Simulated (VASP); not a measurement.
Wanted: the native input for a VASP 6.6.1 run.

```
Task                   : single point
Functional             : PBEsol
Potentials or basis    : VASP PAW PBE potentials, release 64 (Ti_sv)
Cutoff                 : 500 eV
k mesh                 : 8 × 8 × 8
Occupations            : gaussian, width 0.1 eV
Spin                   : no spin polarisation
Dipole correction      : no
Further INCAR settings : ALGO = Normal; EDIFF = 1e-06; NBANDS = 12
```

The structure of Ti lies in POSCAR:

```
Ti
1.0
    0.0000000000      2.0294429910      2.0294429910
    2.0294429910      0.0000000000      2.0294429910
    2.0294429910      2.0294429910      0.0000000000
Ti
1
Direct
    0.5000000000      0.5000000000      0.5000000000
```

This isn't the form of Ti at room conditions, which is hcp.

The input as run:

INCAR

```
ALGO = Normal
EDIFF = 1E-6
ENCUT = 500
GGA = PS
GGA_COMPAT = F
ISIF = 2
ISMEAR = 0
LASPH = T
LCHARG = F
LREAL = F
LWAVE = F
NBANDS = 12
NELM = 120
PREC = Accurate
SIGMA = 0.1
```

KPOINTS

```
k-points
0
Gamma
  8 8 8
```

Potentials or basis: VASP PAW PBE potentials, release 64 (Ti_sv).

Run with:

```console
$ cat potpaw_PBE.64/Ti_sv/POTCAR > POTCAR
$ mpirun -np 1 vasp_std > vasp.out
```

It gave:

The pressure is -0.6 GPa. The band gap on the k mesh is zero (bands 6 and 7 overlap by 1.29 eV).

Caveat: the PAW data sets were made with another functional, which shifts forces and pressure a little.

Wall time 7 s on 1 thread of Intel Xeon 8481C, with other jobs on the host, peak memory 0.13 GiB.
